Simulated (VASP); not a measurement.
# Ge (Imma) in VASP: a series of runs

Ge is run at these levels: PBEsol; tasks: single point.

Everything below comes from runs of VASP 6.6.1. Logs are shortened: lines on timing, memory, paths and dates and some standing lists are left out, and cuts for length are marked.

**1. The cell of the first run**

The structure is orthorhombic, space group Imma (No. 74). Conventional cell: a = 4.842 Å, b = 5.143 Å, c = 2.788 Å, α = 90.00°, β = 90.00°, γ = 90.00°. Within 3.4 Å of Ge (site symmetry mm2) lie 8 Ge at 2.60 to 2.99 Å.

**2. Single point, PBEsol (strain -0.030 along x and y, -0.030 along z)**

INCAR reads:

```
PREC = Accurate
ENCUT = 520
EDIFF = 1E-7
ISMEAR = 0
SIGMA = 0.15
LREAL = F
LASPH = T
NELM = 60
ALGO = Normal
ISIF = 2
LWAVE = F
LCHARG = F
GGA = PS
NBANDS = 21
```

KPOINTS reads:

```
Automatic mesh
0
Gamma
  20 20 20
```

POSCAR reads:

```
Ge
1.0
   -2.4210210600      2.5713371100      1.3938385900
    2.4210210600     -2.5713371100      1.3938385900
    2.4210210600      2.5713371100     -1.3938385900
Ge
2
Direct
    0.1859430000      0.9359430000      0.2500000000
    0.8140570000      0.0640570000      0.7500000000
```

Potentials or basis: VASP PAW PBE potentials, release 64 (Ge_d).

Command:

```console
cat potpaw_PBE.64/Ge_d/POTCAR > POTCAR
mpirun -np 1 vasp_std > vasp.out
```

OUTCAR:

```text
PREC = Accurate
   ENCUT = 520
   EDIFF = 1E-7
   ISMEAR = 0
   LREAL = F
   LASPH = T
   NELM = 60
   ISIF = 2
   GGA = PS

 ion  position               nearest neighbor table
   1  0.186  0.936  0.250-   2 2.60   2 2.60   2 2.63   2 2.63
   2  0.814  0.064  0.750-   1 2.60   1 2.60   1 2.63   1 2.63

  LATTYP: Found a body centered orthorhombic cell.
 ALAT       =     2.7876771800
 B/A-ratio  =     1.7369450648
 C/A-ratio  =     1.8447882907

  Lattice vectors:

 A1 = (   2.4210210600,  -2.5713371100,   1.3938385900)
 A2 = (  -2.4210210600,  -2.5713371100,  -1.3938385900)
 A3 = (   2.4210210600,   2.5713371100,  -1.3938385900)

Analysis of symmetry for initial positions (statically):
=====================================================================
 Subroutine PRICEL returns:
 Original cell was already a primitive cell.

 Routine SETGRP: Setting up the symmetry group for a
 body centered orthorhombic supercell.

 Subroutine GETGRP returns: Found  8 space group operations
 (whereof  4 operations were pure point group operations)
 out of a pool of  8 trial point group operations.

The static configuration has the point symmetry C_2h.
 The point group associated with its full space group is D_2h.

Analysis of symmetry for dynamics (positions and initial velocities):
=====================================================================
 Subroutine PRICEL returns:
 Original cell was already a primitive cell.

 Routine SETGRP: Setting up the symmetry group for a
 body centered orthorhombic supercell.

 Subroutine GETGRP returns: Found  8 space group operations
 (whereof  4 operations were pure point group operations)
 out of a pool of  8 trial point group operations.

The dynamic configuration has the point symmetry C_2h.
 The point group associated with its full space group is D_2h.

 Subroutine INISYM returns: Found  8 space group operations
 (whereof  4 operations are pure point group operations),
 and found     1 'primitive' translations

----------------------------------------------------------------------------------------

                                     Primitive cell

  volume of cell :      34.7080

  direct lattice vectors                    reciprocal lattice vectors
    -2.421021060  2.571337110  1.393838590     0.000000000  0.194451361  0.358721593
     2.421021060 -2.571337110  1.393838590     0.206524432  0.000000000  0.358721593
     2.421021060  2.571337110 -1.393838590     0.206524432  0.194451361  0.000000000

  length of vectors
     3.796828087  3.796828087  3.796828087     0.408034941  0.413924537  0.283661194

  position of ions in fractional coordinates (direct lattice)
     0.185943000  0.935943000  0.250000000
     0.814057000  0.064057000  0.750000000

  ion indices of the primitive-cell ions
   primitive index   ion index
                 1           1
                 2           2

----------------------------------------------------------------------------------------

 KPOINTS: Automatic mesh

Automatic generation of k-mesh.
 Grid dimensions read from file:
 generate k-points for:   20   20   20

 Generating k-lattice:

  Cartesian coordinates                     Fractional coordinates (reciprocal lattice)
     0.000000000  0.009722568  0.017936080     0.050000000 -0.000000000  0.000000000
     0.010326222  0.000000000  0.017936080    -0.000000000  0.050000000  0.000000000
     0.010326222  0.009722568  0.000000000    -0.000000000  0.000000000  0.050000000

  Length of vectors
     0.020401747  0.020696227  0.014183060

  Shift w.r.t. Gamma in fractional coordinates (k-lattice)
     0.000000000  0.000000000  0.000000000

 Subroutine IBZKPT returns following result:
 ===========================================

 Found   1166 irreducible k-points:

 Following reciprocal coordinates:
            Coordinates               Weight
  0.000000  0.000000  0.000000      1.000000
  0.050000  0.000000  0.000000      4.000000
  0.100000  0.000000 -0.000000      4.000000
  0.150000  0.000000  0.000000      4.000000
  0.200000  0.000000 -0.000000      4.000000
  0.250000  0.000000  0.000000      4.000000
[... 16 lines left out ...]
 -0.450000  0.050000 -0.000000      8.000000
 -0.400000  0.050000  0.000000      8.000000
 [... further k-points ...]
   k-points           NKPTS =   1166   k-points in BZ     NKDIM =   1166   number of bands    NBANDS=     21
   number of dos      NEDOS =    301   number of ions     NIONS =      2
   total plane-waves  NPLWV =  21952
   dimension x,y,z NGX =    28 NGY =   28 NGZ =   28
   dimension x,y,z NGXF=    56 NGYF=   56 NGZF=   56
   ions per type =               2
   NGX,Y,Z   is equivalent  to a cutoff of  12.26, 12.26, 12.26 a.u.
   NGXF,Y,Z  is equivalent  to a cutoff of  24.52, 24.52, 24.52 a.u.
 SYSTEM =  unknown system
   PREC   = accura    normal or accurate (medium, high low for compatibility)
   ISTART =      0    job   : 0-new  1-cont  2-samecut
   ICHARG =      2    charge: 1-file 2-atom 10-const
   ISPIN  =      1    spin polarized calculation?
   LNONCOLLINEAR =      F non collinear calculations
   LSORBIT =      F    spin-orbit coupling
   LASPH  =      T    aspherical Exc in radial PAW
   ENCUT  =  520.0 eV  38.22 Ry    6.18 a.u.   7.06  7.06  7.06*2*pi/ulx,y,z
   NELM   =     60;   NELMIN=  2; NELMDL= -5     # of ELM steps
   EDIFF  = 0.1E-06   stopping-criterion for ELM
   LREAL  =      F    real-space projection
   EDIFFG = 0.1E-05   stopping-criterion for IOM
   NSW    =      0    number of steps for IOM
   IBRION =     -1    ionic relax: 0-MD 1-quasi-New 2-CG
   NFREE  =      0    steps in history (QN), initial steepest desc. (CG)
   ISIF   =      2    stress and relaxation
   ISYM   =      2    0-nonsym 1-usesym 2-fastsym
   POTIM  = 0.5000    time-step for ionic-motion
   TEBEG  =    0.0;   TEEND  =   0.0 temperature during run
   PSTRESS=    0.0 pullay stress
   NELECT =      28.0000    total number of electrons
   NUPDOWN=      -1.0000    fix difference up-down
   EMIN   =  10.00;   EMAX   =-10.00  energy-range for DOS
   EFERMI =   0.00;   METHOD = LEGACY
   ISMEAR =     0;   SIGMA  =   0.15  broadening in eV -4-tet -1-fermi 0-gaus
   EFERMI_NEDOS =   21; number of points for ismear=-14 and -15
   IALGO  =     38    algorithm
   IMIX   =      4    mixing-type and parameters
     AMIX     =   0.40;   BMIX     =  1.00
     AMIX_MAG =   1.60;   BMIX_MAG =  1.00
  volume/ion in A,a.u.               =      17.35       117.11
  Fermi-wavevector in a.u.,A,eV,Ry     =   1.523997  2.879937 31.600447  2.322567
  Thomas-Fermi vector in A             =   2.632364
   LORBIT       =      0    0 simple, 1 ext, 2 COOP (PROOUT), +10 PAW based schemes
   GGA     = PS    functional components
   LHFCALC =     F    Hartree Fock is set to
   AEXX    =    0.0000 exact exchange contribution
   IVDW    =     0    specifies the selected vdW correction
   LEPSILON=     F    determine dielectric tensor
   LRPA    =     F    only Hartree local field effects (RPA)
 non-spin polarized calculation
 Gauss-broadening in eV      SIGMA  =   0.15
  energy-cutoff  :      520.00
  volume of cell :       34.71
 maximum number of plane-waves:       951
   NGX = 15   NGY = 15   NGZ = 15

 number of electron      27.9999974 magnetization

 Free energy of the ion-electron system (eV)
  ---------------------------------------------------
  ext. energy  EPLUGINS =         0.00000000
  ---------------------------------------------------
  free energy    TOTEN  =        -9.49479379 eV

  energy without entropy =       -9.48606175  energy(sigma->0) =       -9.49042777

 E-fermi :   7.4147     XC(G=0): -11.8065

 val. band max:        7.4145751766   @ k =  -0.2500   0.4000   0.1500
 cond. band min:       7.4189186862   @ k =   0.4500  -0.0500   0.0500
 fundamental gap:      0.0043435096
 Fermi energy:         7.4147466272

 k-point     1 :       0.0000    0.0000    0.0000
  band No.  band energies     occupation
      1     -17.3520      2.00000
      2     -17.2513      2.00000
      3     -17.2491      2.00000
      4     -17.2431      2.00000
      5     -17.1959      2.00000
      6     -17.1502      2.00000
[... 13 lines left out ...]
     20      18.5778      0.00000
     21      20.8888      0.00000

 k-point     2 :       0.0500    0.0000    0.0000
  band No.  band energies     occupation
      1     -17.3496      2.00000
      2     -17.2496      2.00000
      3     -17.2461      2.00000
      4     -17.2387      2.00000
      5     -17.1967      2.00000
      6     -17.1514      2.00000
[... 13 lines left out ...]
     20      18.9457      0.00000
     21      20.1126      0.00000

 k-point     3 :       0.1000    0.0000   -0.0000
  band No.  band energies     occupation
      1     -17.3424      2.00000
      2     -17.2446      2.00000
      3     -17.2372      2.00000
      4     -17.2262      2.00000
      5     -17.1988      2.00000
      6     -17.1545      2.00000
[... 13 lines left out ...]
     20      18.5143      0.00000
     21      20.0525      0.00000

 k-point     4 :       0.1500    0.0000    0.0000
  band No.  band energies     occupation
      1     -17.3311      2.00000
      2     -17.2367      2.00000
      3     -17.2233      2.00000
      4     -17.2074      2.00000
      5     -17.2019      2.00000
      6     -17.1582      2.00000
[... 13 lines left out ...]
     20      17.4118      0.00000
     21      20.0260      0.00000

 k-point     5 :       0.2000    0.0000   -0.0000
  band No.  band energies     occupation
      1     -17.3165      2.00000
      2     -17.2268      2.00000
      3     -17.2072      2.00000
      4     -17.2050      2.00000
      5     -17.1844      2.00000
      6     -17.1599      2.00000
[... 13 lines left out ...]
     20      16.4965      0.00000
     21      20.1698      0.00000

 k-point     6 :       0.2500    0.0000    0.0000
  band No.  band energies     occupation
      1     -17.2997      2.00000
      2     -17.2178      2.00000
      3     -17.2050      2.00000
      4     -17.1945      2.00000
      5     -17.1604      2.00000
      6     -17.1545      2.00000
[... 13 lines left out ...]
     20      15.7967      0.00000
     21      20.5829      0.00000

 k-point     7 :       0.3000    0.0000    0.0000
  band No.  band energies     occupation
      1     -17.2818      2.00000
      2     -17.2157      2.00000
      3     -17.1961      2.00000
      4     -17.1889      2.00000
      5     -17.1446      2.00000
      6     -17.1388      2.00000
[... 13 lines left out ...]
     20      15.3498      0.00000
     21      21.1839      0.00000
[... 291 lines left out ...]
      1     -17.2468      2.00000
      2     -17.2096      2.00000
      3     -17.1935      2.00000
      4     -17.1809      2.00000
      5     -17.1678      2.00000
      6     -17.1547      2.00000
[... 13 lines left out ...]
     20      18.0373      0.00000
     21      20.4629      0.00000

 k-point    21 :       0.4500    0.0500    0.0000
  band No.  band energies     occupation
      1     -17.2359      2.00000
      2     -17.2040      2.00000
      3     -17.1989      2.00000
      4     -17.1868      2.00000
      5     -17.1702      2.00000
      6     -17.1481      2.00000
[... 13 lines left out ...]
     20      18.9929      0.00000
     21      19.6576      0.00000

 k-point    22 :       0.5000    0.0500   -0.0000
  band No.  band energies     occupation
      1     -17.2334      2.00000
      2     -17.2054      2.00000
      3     -17.1948      2.00000
      4     -17.1878      2.00000
      5     -17.1704      2.00000
      6     -17.1472      2.00000
[... 13 lines left out ...]
     20      18.9942      0.00000
     21      19.5937      0.00000

 k-point    23 :      -0.4500    0.0500   -0.0000
  band No.  band energies     occupation
      1     -17.2411      2.00000
      2     -17.2099      2.00000
      3     -17.1874      2.00000
      4     -17.1770      2.00000
      5     -17.1728      2.00000
      6     -17.1515      2.00000
[... 13 lines left out ...]
     20      18.0108      0.00000
     21      20.5658      0.00000

 k-point    24 :      -0.4000    0.0500    0.0000
  band No.  band energies     occupation
      1     -17.2544      2.00000
      2     -17.2132      2.00000
      3     -17.1840      2.00000
      4     -17.1794      2.00000
      5     -17.1621      2.00000
      6     -17.1503      2.00000
[... 13 lines left out ...]
     20      16.6683      0.00000
     21      21.5740      0.00000

 [... further k-points ...]

------------------------ aborting loop because EDIFF is reached ----------------------------------------

  FORCE on cell =-STRESS in cart. coord.  units (eV):
  Direction    XX          YY          ZZ          XY          YZ          ZX
  --------------------------------------------------------------------------------------
  -------------------------------------------------------------------------------------
  Total        1.2990737      0.9563372      1.0385390      0.0000000      0.0000000      0.0000000
  in kB       59.9672727     44.1460201     47.9405834      0.0000000      0.0000000      0.0000000
  external PRESSURE =      50.6846254 kB  Pullay stress =       0.0000000 kB

 VOLUME and BASIS-vectors are now :
 -----------------------------------------------------------------------------
  energy-cutoff  :      520.00
  volume of cell :       34.71
      direct lattice vectors                 reciprocal lattice vectors
    -2.421021060  2.571337110  1.393838590     0.000000000  0.194451361  0.358721593
     2.421021060 -2.571337110  1.393838590     0.206524432  0.000000000  0.358721593
     2.421021060  2.571337110 -1.393838590     0.206524432  0.194451361  0.000000000

 POSITION                                       TOTAL-FORCE (eV/Angst)
 -----------------------------------------------------------------------------------
      2.42102     -1.28567      1.21527        -0.000000      0.000000     -0.044835
      0.00000      3.85701      0.17857         0.000000     -0.000000      0.044835
 -----------------------------------------------------------------------------------
    total drift:                                0.000000      0.000000     -0.000000

  FREE ENERGIE OF THE ION-ELECTRON SYSTEM (eV)
  ---------------------------------------------------
  free  energy   TOTEN  =        -9.4947937930 eV

  energy  without entropy=       -9.4860617539  energy(sigma->0) =       -9.49042777
```

Run time: 7.6 min. Hardware: 1 thread of AMD EPYC 7R13 (Zen 3), shared host; peak memory 0.67 GiB.

What came out:

| Item | Value |
| --- | --- |
| Free energy | -9.4948 eV |
| Pressure | 5.1 GPa |
| Largest force | 0.045 eV/Å |
| Band gap on the k mesh | zero (bands 14 and 15 overlap by 6.39 eV) |

Forces on the atoms (eV/Å):
```
Ge   0.000  0.000 -0.045
Ge   0.000  0.000  0.045
```

Caveat: the cell differs from its parent crystal (strain -0.030 along x and y, -0.030 along z); the cell stands under pressure; the PAW data sets were made with another functional, which shifts forces and pressure a little.

**3. Single point, PBEsol (strain -0.030 along x and y, -0.015 along z)**

INCAR reads:

```
SYSTEM = Ge
PREC = Accurate ; ENCUT = 520
EDIFF = 1E-6 ; ISMEAR = 0
SIGMA = 0.15 ; LREAL = .False.
LASPH = .True. ; NELM = 60
ALGO = Normal ; ISIF = 2
LWAVE = .False. ; LCHARG = .True.
GGA = PS ; LELF = .True.
LVHAR = .True. ; NBANDS = 21
```

KPOINTS reads:

```
Automatic mesh
0
Gamma
  20 20 20
  0 0 0
```

POSCAR reads:

```
Ge
1.0
   -2.4210210600      2.5713371100      1.4153927950
    2.4210210600     -2.5713371100      1.4153927950
    2.4210210600      2.5713371100     -1.4153927950
Ge
2
Direct
    0.1859430000      0.9359430000      0.2500000000
    0.8140570000      0.0640570000      0.7500000000
```

Potentials or basis: VASP PAW PBE potentials, release 64 (Ge_d).

Command:

```console
cat potpaw_PBE.64/Ge_d/POTCAR > POTCAR
mpirun -np 1 vasp_std > vasp.out
```

Wall time 6.8 min (1 thread of AMD EPYC 7R13 (Zen 3), shared host); peak memory 0.67 GiB.

Results (log left out):

```yaml
Free_energy: -9.5074 eV
Pressure: 3.5 GPa
Largest_force: 0.047 eV/Å
Band_gap_on_the_k_mesh: zero (bands 14 and 15 overlap by 6.40 eV)
```

Forces on the atoms (eV/Å):
```
Ge   0.000  0.000 -0.047
Ge   0.000  0.000  0.047
```

Stress tensor (GPa, compression positive):
```
4.24 0.00 0.00
0.00 3.78 0.00
0.00 0.00 2.53
```

Levels at points of the mesh, in eV from the Fermi level:
```
           k point  band 12  band 13  band 14  band 15  band 16  band 17
(0.00, 0.00, 0.00)    -3.33    -2.48    -2.03     3.35     7.45     7.58
(0.50, 0.00, 0.00)    -7.33    -1.88    -1.61    -0.96     1.36     3.49
(0.00, 0.50, 0.00)    -6.34    -3.28    -2.41    -2.05     2.95     4.32
(0.50, 0.50, 0.00)   -10.80     0.74     0.74     2.66     2.66     6.90
(0.50, 0.50, 0.50)    -8.32    -6.35    -6.05     4.29     6.84    11.85
```

Caveat: the cell differs from its parent crystal (strain -0.030 along x and y, -0.015 along z); the cell stands under pressure; the PAW data sets were made with another functional, which shifts forces and pressure a little.
